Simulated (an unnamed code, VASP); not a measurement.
**One calculation of As2CO3, two programs**

```xyz
6
Lattice="5.4114 0.0000 0.0000 0.0000 5.2922 0.0000 0.0000 0.0000 3.9142" Properties=species:S:1:pos:R:3 pbc="T T T"
As    2.7057    0.0000    0.0000
As    0.0000    0.0000    0.0000
C     2.7057    0.0000    1.9571
O     2.7057    3.6090    0.0000
O     2.7057    1.6832    0.0000
O     0.0000    2.6461    0.0000
```

Alike in both runs: functional PBE; k mesh 4 × 4 × 4; occupations gaussian, width 0.1 eV; no spin polarisation.

The unnamed code relaxed the structure, and its values are those at the end. VASP's run is a single point on that final structure, the one shown.

|  | VASP | unnamed code |
| --- | --- | --- |
| version | VASP 6.6.1 | unnamed code |
| potentials or method | VASP PAW PBE potentials, release 64 (As, C, O) | scalar-relativistic, plane waves, PAW |
| plane-wave cutoff (eV) | 520 | 420 |
| valence electrons in the cell | 32 | 52 |

The unnamed code gave:

```
gap on the k mesh at the Fermi level (eV) : none
pressure (GPa)                            : 0.1
rms of the force components (eV/Å)        : 0.002
```

Q: What did VASP give for the same quantities?

A: gap on the k mesh at the Fermi level (eV): none; pressure (GPa): 0.9; rms of the force components (eV/Å): 0.177.

A gap of «none» marks a metal or a gap that the smearing closes. The functional is the same, so the differences come from potentials, cutoffs and numerics. VASP's potentials hold 32 valence electrons a cell and the unnamed code's 52, so a difference there can come from the potentials and not from the codes.

The k mesh is coarse, so the values compare programs but aren't converged.

Run times:

- unnamed code: 217 s of wall time on 1 thread of an Arm Neoverse N1, started by `dft run input.yaml --threads 1 --pin off --max-ram 2560MiB --backend cpu --events-out ev --progress --plain --runs-dir out`.

Each time is that of a single run on a shared host, so it is rough. The unnamed code's time covers its whole relaxation, of 17 steps. The unnamed code was a development build. These times show the scale of the cost.
